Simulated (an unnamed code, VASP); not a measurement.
## ScAl3 in VASP and in the unnamed code

Contents of POSCAR:

```
ScAl3
1.0
    4.0878070000      0.0000000000      0.0000000000
    0.0000000000      4.0878070000      0.0000000000
    0.0000000000      0.0000000000      4.0878070000
Sc Al
1 3
Direct
    0.0000000000      0.0000000000      0.0000000000
    0.5000000000      0.0000000000      0.5000000000
    0.0000000000      0.5000000000      0.5000000000
    0.5000000000      0.5000000000      0.0000000000
```

File INCAR.step1:

```
ALGO = Normal
EDIFF = 1E-4
ENCUT = 600
GGA = PE
ISMEAR = 1
LASPH = T
LCHARG = F
LREAL = F
LWAVE = T
NELM = 80
PREC = Accurate
SIGMA = 0.05
```

The input INCAR.step2:

```
ALGO = Normal
EDIFF = 1E-6
EDIFFG = -0.01
ENCUT = 600
IBRION = 2
ISIF = 3
ISMEAR = 1
ISTART = 1
IVDW = 13
LASPH = T
LCHARG = F
LMIXTAU = T
LREAL = F
LWAVE = F
METAGGA = R2SCAN
NELM = 80
NSW = 80
PREC = Accurate
SIGMA = 0.05
VDW_A1 = 0.51559235
VDW_A2 = 5.77342911
VDW_S6 = 1.0
VDW_S8 = 0.6018749
```

Contents of KPOINTS:

```
k-points
0
Gamma
  6 6 6
```

Input for the unnamed code:

```yaml
crystal:
  lattice:
    - [4.087807, 0.0, 0.0]
    - [0.0, 4.087807, 0.0]
    - [0.0, 0.0, 4.087807]
  atoms:
    - { symbol: Sc, position: [0.0, 0.0, 0.0] }
    - { symbol: Al, position: [0.5, 0.0, 0.5] }
    - { symbol: Al, position: [0.0, 0.5, 0.5] }
    - { symbol: Al, position: [0.5, 0.5, 0.0] }
basis:
  ecutwfc: 510.0
kpoints:
  mp_grid:
    grid: [6, 6, 6]
hamiltonian:
  xc: r2scan
  dispersion: d4
scf:
  occupations:
    method: methfessel_paxton
    width: 0.05
relax:
  max_steps: 60
  cell: {}
```

Alike in both runs: task relaxation of cell and atoms; functional r2SCAN; dispersion D4; k mesh 6 × 6 × 6; occupations methfessel-paxton of order 1, width 0.05 eV; no spin polarisation.

```csv
,VASP,unnamed code
version,VASP 6.6.1,unnamed code
potentials or method,"VASP PAW PBE potentials, release 64 (Sc_sv, Al), cutoff 600 eV","plane waves, PAW"
valence electrons in the cell,20,20
```

The unnamed code gave:

```
relaxed volume (Å³/atom)                                                      : 16.86
relaxed length of the cell vector where the two differ most in proportion (Å) : 4.070
```

Problem. Which values does VASP return?

Solution. Relaxed volume (Å³/atom): 16.85; relaxed length of the cell vector where the two differ most in proportion (Å): 4.070.

VASP's potentials were made for PBE, not for r2SCAN.

Cost of the runs:

- unnamed code: 12 s of wall time on 1 thread of an Arm Neoverse V2.

Each run was timed once on a shared host, so it is rough. The unnamed code's time covers its whole relaxation, of 4 steps. The unnamed code was a development build.
